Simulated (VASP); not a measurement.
Al2Ru:

```xyz
3
Lattice="-1.5495 1.5495 4.1753 1.5495 -1.5495 4.1753 1.5495 1.5495 -4.1753" Properties=species:S:1:pos:R:3 pbc="T T T"
Al    0.0000    0.0000    5.5038
Al    0.0000    0.0000    2.8468
Ru    0.0000    0.0000    0.0000
```

Base run:

| Item | Value |
| --- | --- |
| Program | VASP 6.6.1 |
| Functional | LDA |
| Potentials or basis | VASP PAW LDA potentials, release 64 (Al, Ru_pv) |
| Cutoff | 520 eV |
| k mesh | 20 × 20 × 20 |
| Occupations | gaussian, width 0.15 eV |
| Spin | collinear spin, ferromagnetic start |
| Starting moments | [0.0, 0.0, 0.938] μB |
| Fixed moment | 0.9375 μB |

Its results: pressure 3.4 GPa; site moments Al +0.04; Ru +0.57 μB; largest force 0.217 eV/Å.

**Question.** The run is repeated on the same cell with these changes: fixed moment from 0.9375 μB to 0.375 μB; moments at the start from [0.0, 0.0, 0.94] to [0.0, 0.0, 0.38]. What comes out?

**Answer.** Pressure 1.1 GPa; site moments Al +0.02; Ru +0.19 μB; largest force 0.144 eV/Å.

Caveats: the total moment is fixed, so each spin has its own Fermi level and the state may be an excited one; the stress differs along the axes, from -0 to 5 GPa (at least some runs).

Cost: of two timed runs behind this (LDA single point; inputs of 3 atoms), the shorter took 8.6 min of wall time and the longer 9.1 min, on 4 MPI ranks of virtual AMD Turin. Launch command: `mpirun -np 4 vasp_std > vasp.out`. The hosts were shared with other jobs.
